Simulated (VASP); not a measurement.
# Te (P3_121) in VASP: a series of runs

Te is run at these levels: PBEsol; tasks: dielectric tensor, vibrations by perturbation theory, elastic constants.

All numbers are computed with VASP 6.6.1; they aren't measurements. Logs are shortened: lines on timing, memory, paths and dates and some standing lists are left out, and cuts for length are marked.

**1. The cell of the first run**

It takes space group P3_121 (No. 152, trigonal). Conventional cell: a = 4.454 Å, b = 4.454 Å, c = 5.924 Å, α = 90.00°, β = 90.00°, γ = 120.00°. Te (site symmetry 2) has 6 Te at 2.86 to 3.47 Å within 3.8 Å.

**2. Dielectric tensor, PBEsol**

The input, INCAR:

```
  PREC = Accurate
  ENCUT = 520
  EDIFF = 1E-8
  ISMEAR = 0
  SIGMA = 0.01
  LREAL = False
  LASPH = True
  NELM = 60
  ALGO = Normal
  ISIF = 2
  LWAVE = False
  LCHARG = False
  GGA = PS
  LEPSILON = True
```

The input, KPOINTS:

```
Automatic mesh
0
Gamma
  7 7 5
```

The input, POSCAR:

```
Te
1.0
    4.4540000000      0.0000000000      0.0000000000
   -2.2270000000      3.8572771485      0.0000000000
    0.0000000000      0.0000000000      5.9240000000
Te
3
Direct
    0.7310000000      0.7310000000      0.0000000000
    0.0000000000      0.2690000000      0.6666666667
    0.2690000000      0.0000000000      0.3333333333
```

Potentials or basis: VASP PAW PBE potentials, release 64 (Te).

Started as:

```console
> cat potpaw_PBE.64/Te/POTCAR > POTCAR
> mpirun -np 1 vasp_std > vasp.out
```

OUTCAR:

```text
PREC = Accurate
   ENCUT = 520
   EDIFF = 1E-8
   ISMEAR = 0
   LREAL = False
   LASPH = True
   NELM = 60
   ISIF = 2
   GGA = PS
   LEPSILON = True

 ion  position               nearest neighbor table
   1  0.731  0.731  0.000-   3 2.86   2 2.86   3 3.47   2 3.47   2 3.47   3 3.47
   2  0.000  0.269  0.667-   1 2.86   3 2.86   1 3.47   1 3.47   3 3.47   3 3.47
   3  0.269  0.000  0.333-   1 2.86   2 2.86   1 3.47   1 3.47   2 3.47   2 3.47

  LATTYP: Found a hexagonal cell.
 ALAT       =     4.4540000000
 C/A-ratio  =     1.3300404131

  Lattice vectors:

 A1 = (   4.4540000000,   0.0000000000,   0.0000000000)
 A2 = (  -2.2270000000,   3.8572771485,   0.0000000000)
 A3 = (   0.0000000000,   0.0000000000,   5.9240000000)

Analysis of symmetry for initial positions (statically):
=====================================================================
 Subroutine PRICEL returns:
 Original cell was already a primitive cell.

 Routine SETGRP: Setting up the symmetry group for a
 hexagonal supercell.

 Subroutine GETGRP returns: Found  6 space group operations
 (whereof  2 operations were pure point group operations)
 out of a pool of 24 trial point group operations.

The static configuration has the point symmetry C_2 .
 The point group associated with its full space group is D_3 .

Analysis of symmetry for dynamics (positions and initial velocities):
=====================================================================
 Subroutine PRICEL returns:
 Original cell was already a primitive cell.

 Routine SETGRP: Setting up the symmetry group for a
 hexagonal supercell.

 Subroutine GETGRP returns: Found  6 space group operations
 (whereof  2 operations were pure point group operations)
 out of a pool of 24 trial point group operations.

The dynamic configuration has the point symmetry C_2 .
 The point group associated with its full space group is D_3 .

 Subroutine INISYM returns: Found  6 space group operations
 (whereof  2 operations are pure point group operations),
 and found     1 'primitive' translations

----------------------------------------------------------------------------------------

[... 549 lines left out ...]
      1.62794      2.81967      0.00000        -0.062921     -0.108982      0.000000
     -0.59906      1.03761      3.94933        -0.062921      0.108982      0.000000
      1.19813      0.00000      1.97467         0.125842     -0.000000     -0.000000
 -----------------------------------------------------------------------------------
    total drift:                               -0.000000     -0.000000      0.000000

  FREE ENERGIE OF THE ION-ELECTRON SYSTEM (eV)
  ---------------------------------------------------
  free  energy   TOTEN  =       -10.5463182034 eV

  energy  without entropy=      -10.5463182034  energy(sigma->0) =      -10.54631820

 HEAD OF MICROSCOPIC STATIC DIELECTRIC TENSOR (INDEPENDENT PARTICLE, excluding Hartree and local field effects)
 ------------------------------------------------------
          40.095077     0.000000     0.000000
          -0.000000    40.095077     0.000000
           0.000000     0.000000    70.964107
 ------------------------------------------------------

 Free energy of the ion-electron system (eV)
  ---------------------------------------------------
  ---------------------------------------------------
  free energy    TOTEN  =       -10.56183242 eV

  energy without entropy =      -10.56183242

------------------------ aborting loop because EDIFF is reached ----------------------------------------

--------------------------------------- Ionic step        2  -------------------------------------------

------------------------ aborting loop because EDIFF is reached ----------------------------------------

--------------------------------------- Ionic step        3  -------------------------------------------

 Free energy of the ion-electron system (eV)
  ---------------------------------------------------
  ---------------------------------------------------
  free energy    TOTEN  =       -19.80727973 eV

  energy without entropy =      -19.80727973

------------------------ aborting loop because EDIFF is reached ----------------------------------------

 PIEZOELECTRIC TENSOR FIELD DIRECTION 3  (e Angst)
 -----------------------------------------------------------------------------
     0.00275  0.00000 -0.00000           ( -0.00001  0.00000  0.00000)
    -0.00000  0.00275 -0.00000           (  0.00000 -0.00001  0.00000)
     0.00000  0.00000  0.04498           (  0.00000  0.00000 -0.00002)

 PIEZOELECTRIC TENSOR FIELD DIRECTION 3  (C/m^2)
 -----------------------------------------------------------------------------
     0.00043  0.00000 -0.00000
    -0.00000  0.00043 -0.00000
     0.00000  0.00000  0.00708

 MACROSCOPIC STATIC DIELECTRIC TENSOR (including local field effects in DFT)
 ------------------------------------------------------
          36.864276     0.000000     0.000000
           0.000000    36.864276     0.000000
          -0.000000     0.000000    68.621760
 ------------------------------------------------------

 PIEZOELECTRIC TENSOR (including local field effects)  for field in x, y, z        (e  Angst)
          XX          YY          ZZ          XY          YZ          ZX
  --------------------------------------------------------------------------------
  x    -3.23747     3.23747     0.00000     0.00000     0.94849     0.00000
  y     0.00000     0.00000     0.00000     3.23747     0.00000    -0.94849
  z    -0.00000     0.00000     0.00000    -0.00000     0.00000     0.00000

 PIEZOELECTRIC TENSOR (including local field effects)  for field in x, y, z        (C/m^2)
          XX          YY          ZZ          XY          YZ          ZX
  --------------------------------------------------------------------------------
  x    -0.50965     0.50965     0.00000     0.00000     0.14931     0.00000
  y     0.00000     0.00000     0.00000     0.50965     0.00000    -0.14931
  z    -0.00000     0.00000     0.00000    -0.00000     0.00000     0.00000

 BORN EFFECTIVE CHARGES (including local field effects) (in |e|, cummulative output)
 ---------------------------------------------------------------------------------
 ion    1
    1    -1.31524     2.27806     2.15513
    2     2.27806     1.31524    -1.24427
    3     2.53210    -1.46191     0.00000
 ion    2
    1    -1.31524    -2.27806    -2.15513
    2    -2.27806     1.31524    -1.24427
    3    -2.53210    -1.46191     0.00000
 ion    3
    1     2.63047     0.00000     0.00000
    2     0.00000    -2.63047     2.48853
    3     0.00000     2.92382     0.00000
```

It took 6.2 min on 1 thread of Intel Xeon Platinum 8559C (Emerald Rapids), shared host; peak memory 0.5 GiB.

Results:

```
Band gap on the k mesh                  : 0.59 eV (least direct gap 0.76 eV)
Electronic dielectric tensor (diagonal) : 36.86, 36.86, 68.62
Born charges (mean of the diagonal)     : Te +0.00 e
```

Electronic dielectric tensor:
```
36.86  0.00  0.00
 0.00 36.86  0.00
 0.00  0.00 68.62
```

Born effective charge tensors (e):
atom 1, Te
```
-1.32  2.28  2.16
 2.28  1.32 -1.24
 2.53 -1.46  0.00
```
atom 2, Te
```
-1.32 -2.28 -2.16
-2.28  1.32 -1.24
-2.53 -1.46  0.00
```
atom 3, Te
```
 2.63  0.00  0.00
 0.00 -2.63  2.49
 0.00  2.92  0.00
```

Caveat: the gap is small at this level, which inflates the dielectric constant; spin-orbit coupling is left out, which moves the levels of the heavy elements. A k mesh can miss the band edges.

(Continued in part 2 of 2.)
